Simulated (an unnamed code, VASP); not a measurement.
**Rh in VASP and in the unnamed code**

INCAR

```
PREC = Accurate
ENCUT = 520
EDIFF = 1E-6
ISMEAR = 0
SIGMA = 0.15
LREAL = False
LASPH = True
NELM = 80
ALGO = Fast
ISIF = 2
LWAVE = False
LCHARG = True
GGA = PS
LELF = True
LVHAR = True
NBANDS = 22
```

File KPOINTS:

```
regular mesh
0
Gamma
  21 21 12
```

The input POSCAR:

```
Rh
1.0
    2.7244775207      0.0000000000      0.0000000000
   -1.3622387603      2.3594667449      0.0000000000
    0.0000000000      0.0000000000      4.0480287002
Rh
2
Direct
    0.6666666667      0.3333333333      0.7500000000
    0.3333333333      0.6666666667      0.2500000000
```

Input for the unnamed code:

```yaml
crystal:
  lattice:
    - [2.7244775207, 0.0, 0.0]
    - [-1.3622387603, 2.3594667449, 0.0]
    - [0.0, 0.0, 4.0480287002]
  atoms:
    - { symbol: Rh, position: [0.6666666667, 0.3333333333, 0.75] }
    - { symbol: Rh, position: [0.3333333333, 0.6666666667, 0.25] }
basis:
  ecutwfc: 420
kpoints:
  mp_grid: { grid: [21, 21, 12] }
hamiltonian:
  xc: pbesol
  pseudopotentials: { kind: paw, paw: { folder: soft_1 } }
scf:
  occupations: { method: gaussian, width: 0.15 }
output:
  forces: true
  stress: true
  eigenvalues: true
```

Alike in both runs: task single point; functional PBEsol; k mesh 21 × 21 × 12; occupations gaussian, width 0.15 eV; no spin polarisation.

|  | VASP | unnamed code |
| --- | --- | --- |
| version | VASP 6.6.1 | unnamed code |
| potentials or method | VASP PAW PBE potentials, release 64 (Rh_pv) | scalar-relativistic, plane waves, PAW |
| plane-wave cutoff (eV) | 520 | 420 |
| valence electrons in the cell | 30 | 34 |

The unnamed code gave:

| Quantity | Value |
| --- | --- |
| gap on the k mesh at the Fermi level (eV) | none |
| pressure (GPa) | 16.3 |
| traceless stress, the component that is largest in VASP (GPa) | 17.77 |

Question: Estimate VASP's values.

Answer: gap on the k mesh at the Fermi level (eV): none; pressure (GPa): 16.1; traceless stress, the component that is largest in VASP (GPa): 17.75.

VASP's potentials were made for PBE, not for PBEsol, and the unnamed code warns of the same on its side. A gap of «none» marks a metal or a gap that the smearing closes. VASP's potentials hold 30 valence electrons a cell and the unnamed code's 34, so a difference there can come from the potentials and not from the codes.

Cost of the runs:

- unnamed code: 14 s of wall time on 1 thread of an Arm Neoverse N1, started by `dft run input.yaml --threads 1 --pin off --max-ram 2048MiB --backend cpu --events-out ev --progress --plain --runs-dir out`.

Each time is that of a single run on a host shared with other jobs, which can slow it. A run may also have computed things that aren't shown. The unnamed code was a development build.
